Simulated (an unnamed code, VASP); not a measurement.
Ga4P4CO in VASP and in the unnamed code

```
CELL_PARAMETERS angstrom
7.76242 0.00000 0.00000
-3.88121 6.72245 0.00000
0.00000 0.00000 18.39681
ATOMIC_POSITIONS crystal
Ga 0.16667 0.33333 0.23900
Ga 0.16667 0.83333 0.23900
Ga 0.66667 0.33333 0.23900
Ga 0.66667 0.83333 0.23900
P 0.33333 0.16667 0.21743
P 0.33333 0.66667 0.21743
P 0.83333 0.16667 0.21743
P 0.83333 0.66667 0.21743
C 0.40238 0.59762 0.33467
O 0.59762 0.40238 0.33467
```

Alike in both runs: task single point; functional PBE; dispersion D3(BJ); k mesh 6 × 6 × 1; occupations gaussian, width 0.05 eV; no spin polarisation.

```csv
,VASP,unnamed code
version,VASP 6.6.1,unnamed code
potentials or method,"VASP PAW PBE potentials, release 64 (Ga_d, P, C, O), cutoff 520 eV","scalar-relativistic, plane waves, PAW"
valence electrons in the cell,82,82
```

```csv
,VASP,unnamed code,unnamed code less VASP
gap on the k mesh at the Fermi level (eV),0.08,0.08,0.000
least direct gap on the mesh (eV),0.12,0.12,+0.001
rms of the force components (eV/Å),0.671,0.681,+0.0098
```

Atom by atom the forces differ by 0.016 eV/Å (rms over components).

Time and hardware:

- unnamed code: 75 s of wall time on 1 thread of an Arm Neoverse V1, started by `dft run input.yaml --threads 1 --pin off --max-ram 3072MiB --backend cpu --events-out ev --progress --plain --runs-dir out`.

Each time is that of a single run on a host shared with other jobs, which can slow it. A time includes anything else that the run computed. The unnamed code was a development build. These times show the scale of the cost.
